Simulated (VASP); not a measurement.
Write the native input for VASP 6.6.1 that does the following.

* Task: single point
* Functional: PBE
* Potentials or basis: VASP PAW PBE potentials, release 64 (Zr_sv, Al, Se)
* Cutoff: 520 eV
* k mesh: 6 × 4 × 4
* Occupations: gaussian, width 0.1 eV
* Spin: no spin polarisation
* Dipole correction: no
* Further INCAR settings: ALGO = Normal; EDIFF = 1e-06; NBANDS = 34

The structure of Zr2AlSe4 lies in POSCAR:

```
Zr2AlSe4
1.0
    3.6500397472      0.0000000000      0.0000000000
    0.0000000000      7.0770008572      0.0000000000
    0.0000000000      0.0000000000      6.3545443540
Zr Al Se
2 1 4
Direct
    0.0000000000      0.0000000000     -0.0086378788
    0.5000000000      0.0000000000      0.5140442768
    0.5000000000      0.5000000000      0.1590977169
    0.5000000000      0.7532151227      0.8416131124
    0.0000000000      0.7552485794      0.3261348251
    0.5000000000      0.2467848773      0.8416131124
    0.0000000000      0.2447514206      0.3261348251
```

One way to write it, as run:

INCAR

```
PREC = Accurate ; ENCUT = 520
EDIFF = 1E-6 ; ISMEAR = 0
SIGMA = 0.1 ; LREAL = False
LASPH = True ; NELM = 60
ALGO = Normal ; ISIF = 2
LWAVE = False ; LCHARG = True
GGA = PE ; LELF = True
LVHAR = True ; NBANDS = 34
```

KPOINTS

```
regular mesh
0
Gamma
  6 4 4
```

Potentials or basis: VASP PAW PBE potentials, release 64 (Zr_sv, Al, Se).

Run with:

```bash
$ cat potpaw_PBE.64/Zr_sv/POTCAR potpaw_PBE.64/Al/POTCAR potpaw_PBE.64/Se/POTCAR > POTCAR
$ mpirun -np 1 vasp_std > vasp.out
```

It gave:

```json
{"Pressure": "0.1 GPa", "Largest force": "0.034 eV/Å", "Band gap on the k mesh": "zero (an odd number of electrons rules out a gap without spin polarisation)"}
```

Caveat: an odd number of electrons without spin polarisation forces a metal; a magnetic or distorted state may lie lower.

Wall time 5.7 min on 1 thread of Intel(R) Xeon(R) Platinum 8488C (Sapphire Rapids), on a shared host, peak memory 0.37 GiB.
